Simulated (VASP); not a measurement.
Wanted: the native input for a VASP 6.6.1 run.

```
Task                   : single point
Functional             : PBE
Potentials or basis    : VASP PAW PBE potentials, release 64 (Ga_d, P)
Cutoff                 : 500 eV
k mesh                 : 6 × 6 × 6
Occupations            : fermi-dirac, width 0.02 eV
Spin                   : non-collinear spin, zero start, spin-orbit coupling
Starting moments       : [[0.0, 0.0, 0.0], [0.0, 0.0, 0.0]] μB
Dipole correction      : no
Further INCAR settings : ALGO = Normal; EDIFF = 1e-06; NBANDS = 30
```

The structure of GaP lies in POSCAR:

```
GaP
1.0
    3.1864350770      0.0000000000      0.0000000000
    0.0000000000      3.1864350770      0.0000000000
    0.0000000000      0.0000000000      3.1864350770
Ga P
1 1
Direct
    0.0000000000      0.0000000000      0.0000000000
    0.5000000000      0.5000000000      0.5000000000
```

One way to write it, as run:

INCAR

```
ALGO     = Normal         # electronic algorithm
EDIFF    = 1E-6           # SCF threshold, eV
ENCUT    = 500            # plane-wave cutoff, eV
GGA      = PE             # functional
GGA_COMPAT= False        
ISIF     = 2              # what is computed and relaxed
ISMEAR   = -1             # smearing method
LASPH    = True           # aspherical terms in the spheres
LCHARG   = False          # write CHGCAR
LORBIT   = 11             # projections on sites
LORBMOM  = True         
LREAL    = False          # projectors in reciprocal space
LSORBIT  = True           # spin-orbit coupling
LWAVE    = False          # write WAVECAR
MAGMOM   = 0 0 0 0 0 0    # initial moments
NBANDS   = 30             # bands
NELM     = 200            # most SCF steps
PREC     = Accurate       # precision mode
SIGMA    = 0.02           # smearing width, eV
```

KPOINTS

```
k-points
0
Gamma
  6 6 6
```

Potentials or basis: VASP PAW PBE potentials, release 64 (Ga_d, P).

Run with:

```sh
$ cat potpaw_PBE.64/Ga_d/POTCAR potpaw_PBE.64/P/POTCAR > POTCAR
$ mpirun -np 1 vasp_ncl > vasp.out
```

Results of the run:

```json
{
 "Pressure": "2.8 GPa",
 "Net moment": "0.00 μB per cell",
 "Valence electrons inside the program's atomic spheres": "Ga 11.53; P 2.38"
}
```

Caveat: the structure was generated, so it needn't be the stable form of GaP.

Run time: 23 s on 1 thread of AMD EPYC 7R43 64-Core Processor (Zen 3), on a shared host, peak memory 0.17 GiB.
